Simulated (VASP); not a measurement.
# HoAlTe3 (P6/mmm) in VASP: further runs

HoAlTe3 is run at these levels: PBE; tasks: relaxation of cell and atoms.

Everything below comes from runs of VASP 6.6.1. Logs are shortened: lines on timing, memory, paths and dates and some standing lists are left out, and cuts for length are marked.

**1. The cell of the first run**

It takes space group P6/mmm (No. 191, hexagonal). Conventional cell: a = 6.345 Å, b = 6.345 Å, c = 5.409 Å, α = 90.00°, β = 90.00°, γ = 120.00°. Ho (site symmetry 6/mmm) has 2 Al at 2.70 Å within 3.6 Å. Within 3.6 Å of Al (site symmetry 6/mmm) lie 2 Ho at 2.70 Å and 6 Te at 3.17 Å. Te (site symmetry mmm) has 4 Te at 3.17 Å and 2 Al at 3.17 Å and 4 Ho at 4.17 Å within 4.2 Å.

The cell was generated, and may not be a known phase.

**2. Relaxation of cell and atoms, PBE**

Contents of INCAR:

```
SYSTEM = HoAlTe3
ALGO = Normal ; EDIFF = 1E-7
EDIFFG = -0.01 ; ENCUT = 500
GGA = PE ; GGA_COMPAT = .FALSE.
IBRION = 2 ; ISIF = 3
ISMEAR = 0 ; LASPH = .TRUE.
LCHARG = .FALSE. ; LMAXMIX = 6
LREAL = .FALSE. ; LWAVE = .FALSE.
NELM = 200 ; NELMIN = 4
NSW = 100 ; PREC = Accurate
SIGMA = 0.1
```

Contents of KPOINTS:

```
k-points
0
G
  6 6 8
  0 0 0
```

Contents of POSCAR:

```
HoAlTe3
1.0
    6.3453914200      0.0000000000      0.0000000000
   -3.1726957100      5.4952701666      0.0000000000
    0.0000000000      0.0000000000      5.4094856619
Ho Al Te
1 1 3
Direct
    0.0000000000      0.0000000000      0.0000000000
    0.0000000000      0.0000000000      0.5000000000
    0.5000000000      0.0000000000      0.5000000000
    0.0000000000      0.5000000000      0.5000000000
    0.5000000000      0.5000000000      0.5000000000
```

Potentials or basis: VASP PAW PBE potentials, release 64 (Ho_3, Al, Te), 4f in core.

The run is started by

```console
$ cat potpaw_PBE.64/Ho_3/POTCAR potpaw_PBE.64/Al/POTCAR potpaw_PBE.64/Te/POTCAR > POTCAR
$ mpirun -np 1 vasp_std > vasp.out
```

OUTCAR:

```text
SYSTEM = HoAlTe3
   EDIFF = 1E-7
   EDIFFG = -0.01
   ENCUT = 500
   GGA = PE
   IBRION = 2
   ISIF = 3
   ISMEAR = 0
   LASPH = .TRUE.
   LREAL = .FALSE.
   NELM = 200
   NELMIN = 4
   NSW = 100
   PREC = Accurate

 ion  position               nearest neighbor table
   1  0.000  0.000  0.000-   2 2.70   2 2.70
   2  0.000  0.000  0.500-   1 2.70   1 2.70   5 3.17   4 3.17   4 3.17   5 3.17   3 3.17   3 3.17

   3  0.500  0.000  0.500-   4 3.17   5 3.17   5 3.17   4 3.17   2 3.17   2 3.17
   4  0.000  0.500  0.500-   2 3.17   3 3.17   2 3.17   3 3.17   5 3.17   5 3.17
   5  0.500  0.500  0.500-   2 3.17   3 3.17   3 3.17   2 3.17   4 3.17   4 3.17

  LATTYP: Found a hexagonal cell.
 ALAT       =     6.3453914200
 C/A-ratio  =     0.8525062213

  Lattice vectors:

 A1 = (   6.3453914200,   0.0000000000,   0.0000000000)
 A2 = (  -3.1726957100,   5.4952701666,   0.0000000000)
 A3 = (   0.0000000000,   0.0000000000,   5.4094856619)

Analysis of symmetry for initial positions (statically):
=====================================================================
 Subroutine PRICEL returns:
 Original cell was already a primitive cell.

 Routine SETGRP: Setting up the symmetry group for a
 hexagonal supercell.

 Subroutine GETGRP returns: Found 24 space group operations
 (whereof 24 operations were pure point group operations)
 out of a pool of 24 trial point group operations.

The static configuration has the point symmetry D_6h.

Analysis of symmetry for dynamics (positions and initial velocities):
=====================================================================
 Subroutine PRICEL returns:
 Original cell was already a primitive cell.

 Routine SETGRP: Setting up the symmetry group for a
 hexagonal supercell.

 Subroutine GETGRP returns: Found 24 space group operations
 (whereof 24 operations were pure point group operations)
 out of a pool of 24 trial point group operations.

The dynamic configuration has the point symmetry D_6h.

 Subroutine INISYM returns: Found 24 space group operations
 (whereof 24 operations are pure point group operations),
 and found     1 'primitive' translations

----------------------------------------------------------------------------------------

                                     Primitive cell

  volume of cell :     188.6268

  direct lattice vectors                    reciprocal lattice vectors
     6.345391420  0.000000000  0.000000000     0.157594691  0.090987337  0.000000000
[... 104 lines left out ...]
   NUPDOWN=      -1.0000    fix difference up-down
   EMIN   =  10.00;   EMAX   =-10.00  energy-range for DOS
   EFERMI =   0.00;   METHOD = LEGACY
   ISMEAR =     0;   SIGMA  =   0.10  broadening in eV -4-tet -1-fermi 0-gaus
   EFERMI_NEDOS =   21; number of points for ismear=-14 and -15
   IALGO  =     38    algorithm
   IMIX   =      4    mixing-type and parameters
     AMIX     =   0.40;   BMIX     =  1.00
     AMIX_MAG =   1.60;   BMIX_MAG =  1.00
  volume/ion in A,a.u.               =      37.73       254.58
  Fermi-wavevector in a.u.,A,eV,Ry     =   0.886981  1.676150 10.704173  0.786735
  Thomas-Fermi vector in A             =   2.008218
   LORBIT       =      0    0 simple, 1 ext, 2 COOP (PROOUT), +10 PAW based schemes
   GGA     = PE    functional components
   LHFCALC =     F    Hartree Fock is set to
   AEXX    =    0.0000 exact exchange contribution
   IVDW    =     0    specifies the selected vdW correction
   LEPSILON=     F    determine dielectric tensor
   LRPA    =     F    only Hartree local field effects (RPA)
 conjugate gradient relaxation of ions
 non-spin polarized calculation
 Gauss-broadening in eV      SIGMA  =   0.10
  energy-cutoff  :      500.00
  volume of cell :      188.63
 maximum number of plane-waves:      4832
 NGX is ok and might be reduce to    48

--------------------------------------- Ionic step        1  -------------------------------------------

 number of electron      30.0000003 magnetization

 Free energy of the ion-electron system (eV)
  ---------------------------------------------------
  ext. energy  EPLUGINS =         0.00000000
  ---------------------------------------------------
  free energy    TOTEN  =       -15.92898099 eV

  energy without entropy =      -15.91680960  energy(sigma->0) =      -15.92289530

------------------------ aborting loop because EDIFF is reached ----------------------------------------

  FORCE on cell =-STRESS in cart. coord.  units (eV):
  Direction    XX          YY          ZZ          XY          YZ          ZX
  --------------------------------------------------------------------------------------
  -------------------------------------------------------------------------------------
  Total       -0.8448046     -0.8448046      1.3200899      0.0000000      0.0000000     -0.0000000
  in kB       -7.1756856     -7.1756856     11.2127116      0.0000000      0.0000000     -0.0000000
  external PRESSURE =      -1.0462199 kB  Pullay stress =       0.0000000 kB
[... 104 lines left out ...]
--------------------------------------- Ionic step        4  -------------------------------------------

 number of electron      30.0000000 magnetization

 Free energy of the ion-electron system (eV)
  ---------------------------------------------------
  ext. energy  EPLUGINS =         0.00000000
  ---------------------------------------------------
  free energy    TOTEN  =       -15.94260438 eV

  energy without entropy =      -15.93030177  energy(sigma->0) =      -15.93645307

 E-fermi :   3.9514     XC(G=0):  -8.1816

 val. band max:        3.9227016364   @ k =   0.1667   0.1667   0.0000
 cond. band min:       3.9548413194   @ k =   0.0000   0.0000   0.2500
 fundamental gap:      0.0321396830
 Fermi energy:         3.9513801931

 k-point     1 :       0.0000    0.0000    0.0000
  band No.  band energies     occupation
      1     -22.0744      2.00000
      2     -22.0744      2.00000
      3     -21.6579      2.00000
      4      -8.9478      2.00000
      5      -6.0341      2.00000
      6      -6.0341      2.00000
[... 505 lines left out ...]
      6      -6.1384      2.00000
[... 11 lines left out ...]
     18       5.1876      0.00000
     19       5.4150      0.00000

 [... further k-points ...]

------------------------ aborting loop because EDIFF is reached ----------------------------------------

  FORCE on cell =-STRESS in cart. coord.  units (eV):
  Direction    XX          YY          ZZ          XY          YZ          ZX
  --------------------------------------------------------------------------------------
  -------------------------------------------------------------------------------------
  Total       -0.0071578     -0.0071578      0.0048097      0.0000000      0.0000000      0.0000000
  in kB       -0.0607633     -0.0607633      0.0408297      0.0000000      0.0000000      0.0000000
  external PRESSURE =      -0.0268990 kB  Pullay stress =       0.0000000 kB
[... 20 lines left out ...]
  FREE ENERGIE OF THE ION-ELECTRON SYSTEM (eV)
  ---------------------------------------------------
  free  energy   TOTEN  =       -15.9426043817 eV

  energy  without entropy=      -15.9303017653  energy(sigma->0) =      -15.93645307

 reached required accuracy - stopping structural energy minimisation
```

OSZICAR:

```text
N       E                     dE             d eps       ncg     rms          rms(c)
DAV:   1     0.185900039598E+03    0.18590E+03   -0.10971E+04  1386   0.124E+03
DAV:   2     0.618431060236E+01   -0.17972E+03   -0.17406E+03  2101   0.387E+02
DAV:   3    -0.153569446443E+02   -0.21541E+02   -0.20460E+02  2252   0.807E+01
[... 41 lines left out ...]
DAV:   6    -0.159426042199E+02    0.22866E-06   -0.19508E-06  2136   0.962E-03    0.258E-02
DAV:   7    -0.159426040385E+02    0.18140E-06   -0.10227E-06  1836   0.836E-03    0.848E-03
DAV:   8    -0.159426042059E+02   -0.16733E-06   -0.11359E-07  1141   0.347E-03    0.338E-03
DAV:   9    -0.159426043600E+02   -0.15410E-06   -0.11574E-07  1221   0.319E-03    0.430E-04
DAV:  10    -0.159426043817E+02   -0.21755E-07   -0.35898E-08   934   0.302E-03
   4 F= -.15942604E+02 E0= -.15936453E+02  d E =-.260711E-03
```

CONTCAR:

```text
HoAlTe3
   1.00000000000000
     6.3063517963575340    0.0000000000000000   -0.0000000000000000
    -3.1531758981787670    5.4614608607728439    0.0000000000000000
     0.0000000000000000    0.0000000000000000    5.4797950964447084
  Ho              Al              Te
     1     1     3
Direct
     0.0000000000000000    0.0000000000000000    0.0000000000000000
     0.0000000000000000    0.0000000000000000    0.5000000000000000
     0.5000000000000000    1.0000000000000000    0.5000000000000000
     1.0000000000000000    0.5000000000000000    0.5000000000000000
     0.5000000000000000    0.5000000000000000    0.5000000000000000

  0.00000000E+00  0.00000000E+00  0.00000000E+00
  0.00000000E+00  0.00000000E+00  0.00000000E+00
  0.00000000E+00  0.00000000E+00  0.00000000E+00
  0.00000000E+00  0.00000000E+00  0.00000000E+00
  0.00000000E+00  0.00000000E+00  0.00000000E+00
```

It took 4 min on 1 thread of Intel Xeon 6975P-C (Granite Rapids), shared host; peak memory 0.39 GiB.

What came out:

| Property | Result |
| --- | --- |
| Free energy | -15.9426 eV |
| Relaxed volume | 37.75 Å³/atom |
| Relaxed cell | a = 6.306 Å, b = 6.306 Å, c = 5.480 Å, α = 90.00°, β = 90.00°, γ = 120.00° |
| Space group after relaxing (to 0.1 Å) | P6/mmm (No. 191) |
| Energy gained by relaxing | 2.7 meV/atom |
| Ionic steps | 4 |
| Pressure after relaxing | 0.0 GPa |
| Band gap on the k mesh | zero (bands 15 and 16 overlap by 1.68 eV) |

Step by step:
| step | energy change (eV) | largest force (eV/Å) | pressure (GPa) | volume (Å³) |
| --- | --- | --- | --- | --- |
| 1 | 0.0000 | 0.0000 | -0.10 | 188.63 |
| 2 | -0.0131 | 0.0000 | 0.15 | 187.93 |
| 3 | -0.0134 | 0.0000 | 0.12 | 188.01 |
| 4 | -0.0136 | 0.0000 | 0.00 | 188.73 |

Final structure:
```
CELL_PARAMETERS angstrom
6.30635 0.00000 0.00000
-3.15318 5.46146 0.00000
0.00000 0.00000 5.47980
ATOMIC_POSITIONS crystal
Ho 0.00000 0.00000 0.00000
Al 0.00000 0.00000 0.50000
Te 0.50000 0.00000 0.50000
Te 0.00000 0.50000 0.50000
Te 0.50000 0.50000 0.50000
```

Caveat: spin-orbit coupling is left out, which moves the levels of the heavy elements; the 4f electrons are frozen in the core, so they carry no moment and show no levels. Spin polarisation is off, so any magnetic state and its effect on volume and gap are missing.

**3. Relaxation of cell and atoms, PBE**

Contents of INCAR:

```
ALGO = Normal
EDIFF = 1E-7
EDIFFG = -0.01
ENCUT = 500
GGA = PE
GGA_COMPAT = False
IBRION = 2
ISIF = 3
ISMEAR = 0
LASPH = True
LCHARG = False
LMAXMIX = 6
LREAL = False
LWAVE = False
NELM = 200
NELMIN = 4
NSW = 100
PREC = Accurate
SIGMA = 0.1
```

Contents of KPOINTS:

```
k-points
0
Gamma
  6 6 8
```

POSCAR is that of step 2.

Potentials or basis: VASP PAW PBE potentials, release 64 (Ho_3, Al, Te), 4f in core.

The run is started by

```console
$ cat potpaw_PBE.64/Ho_3/POTCAR potpaw_PBE.64/Al/POTCAR potpaw_PBE.64/Te/POTCAR > POTCAR
$ mpirun -np 1 vasp_std > vasp.out
```

Run time: 3.6 min. Hardware: 1 thread of Intel Xeon 6975P-C (Granite Rapids), shared host; peak memory 0.39 GiB.

It converged, with:

| Property | Result |
| --- | --- |
| Free energy | -15.9426 eV |
| Relaxed volume | 37.75 Å³/atom |
| Relaxed cell | a = 6.306 Å, b = 6.306 Å, c = 5.480 Å, α = 90.00°, β = 90.00°, γ = 120.00° |
| Space group after relaxing (to 0.1 Å) | P6/mmm (No. 191) |
| Energy gained by relaxing | 2.7 meV/atom |
| Ionic steps | 4 |
| Pressure after relaxing | 0.0 GPa |
| Band gap on the k mesh | zero (bands 15 and 16 overlap by 1.68 eV) |

The path:
| step | energy change (eV) | largest force (eV/Å) | pressure (GPa) | volume (Å³) |
| --- | --- | --- | --- | --- |
| 1 | 0.0000 | 0.0000 | -0.10 | 188.63 |
| 2 | -0.0131 | 0.0000 | 0.15 | 187.93 |
| 3 | -0.0134 | 0.0000 | 0.12 | 188.01 |
| 4 | -0.0136 | 0.0000 | 0.00 | 188.73 |

Final structure:
```yaml
crystal:
  lattice:
    - [6.30635, 0.00000, 0.00000]
    - [-3.15318, 5.46146, 0.00000]
    - [0.00000, 0.00000, 5.47980]
  atoms:
    - { symbol: Ho, position: [0.00000, 0.00000, 0.00000] }
    - { symbol: Al, position: [0.00000, 0.00000, 0.50000] }
    - { symbol: Te, position: [0.50000, 0.00000, 0.50000] }
    - { symbol: Te, position: [0.00000, 0.50000, 0.50000] }
    - { symbol: Te, position: [0.50000, 0.50000, 0.50000] }
```

Levels at points of the mesh, in eV from the Fermi level:
```
           k point  band 11  band 12  band 13  band 14  band 15  band 16  band 17  band 18  band 19
(0.00, 0.00, 0.00)    -3.46    -0.74    -0.74    -0.39     0.39     0.39     1.08     1.08     1.52
(0.50, 0.00, 0.00)    -2.11    -2.07    -1.62    -1.21    -0.80     0.32     1.11     1.12     1.24
(0.00, 0.00, 0.50)    -3.69    -1.43    -1.43    -1.24     1.25     1.25     1.41     1.56     1.88
(0.50, 0.00, 0.50)    -3.05    -1.93    -1.62    -1.45    -1.42    -0.12     0.19     0.76     1.15
```

Caveat: spin-orbit coupling is left out, which moves the levels of the heavy elements; the 4f electrons are frozen in the core, so they carry no moment and show no levels. Spin polarisation is off, so any magnetic state and its effect on volume and gap are missing.

The gap in the log of VASP goes by the Fermi energy; the results here count the filled bands.